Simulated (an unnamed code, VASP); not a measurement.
# CO2 in VASP and in the unnamed code

```
C O
1.0
    -1.93507    1.93507    2.93736
     1.93507   -1.93507    2.93736
     1.93507    1.93507   -2.93736
C O
2 4
Direct
  0.00000 0.00000 0.00000
  0.75000 0.25000 0.50000
  0.37500 0.29235 0.41735
  0.70765 0.12500 0.08265
  0.87500 0.95765 0.58265
  0.04235 0.62500 0.91735
```

Alike in both runs: task single point; functional r2SCAN; k mesh 8 × 8 × 8; no spin polarisation.

|  | VASP | unnamed code |
| --- | --- | --- |
| version | VASP 6.6.1 | unnamed code |
| potentials or method | VASP PAW PBE potentials, release 64 (C, O) | plane waves, PAW |
| plane-wave cutoff (eV) | 520 | 500 |
| occupations | gaussian, width 0.01 eV | fixed |
| valence electrons in the cell | 32 | 32 |

VASP gave:

| Quantity | Value |
| --- | --- |
| gap on the k mesh at the Fermi level (eV) | 8.59 |
| pressure (GPa) | 11.7 |
| traceless stress, the component that is largest in VASP (GPa) | -0.77 |
| rms of the force components (eV/Å) | 0.285 |

Question: Which values does the unnamed code return?

Answer: gap on the k mesh at the Fermi level (eV): 8.71; pressure (GPa): 9.3; traceless stress, the component that is largest in VASP (GPa): -0.49; rms of the force components (eV/Å): 0.222.

VASP's potentials were made for PBE, not for r2SCAN. Atom by atom the forces differ by 0.063 eV/Å (rms over components).

Cost of the runs:

|  | VASP | unnamed code |
| --- | --- | --- |
| wall time | not given | 2.4 s |
| run on | 1 core | 2 threads |
| processor | Intel Xeon 6975P-C (Granite Rapids) | Intel Xeon 6975P-C (Granite Rapids) |
| launch command | `mpirun -np 1 vasp_std > vasp.out` | `dft run input.yaml --threads 2 --pin off --max-ram 3686MiB --backend cpu --events-out ev --progress --plain --runs-dir out` |

Each run was timed once on a host shared with other jobs, which can slow it. A time includes anything else that the run computed. The unnamed code was a development build. These times show the scale of the cost.
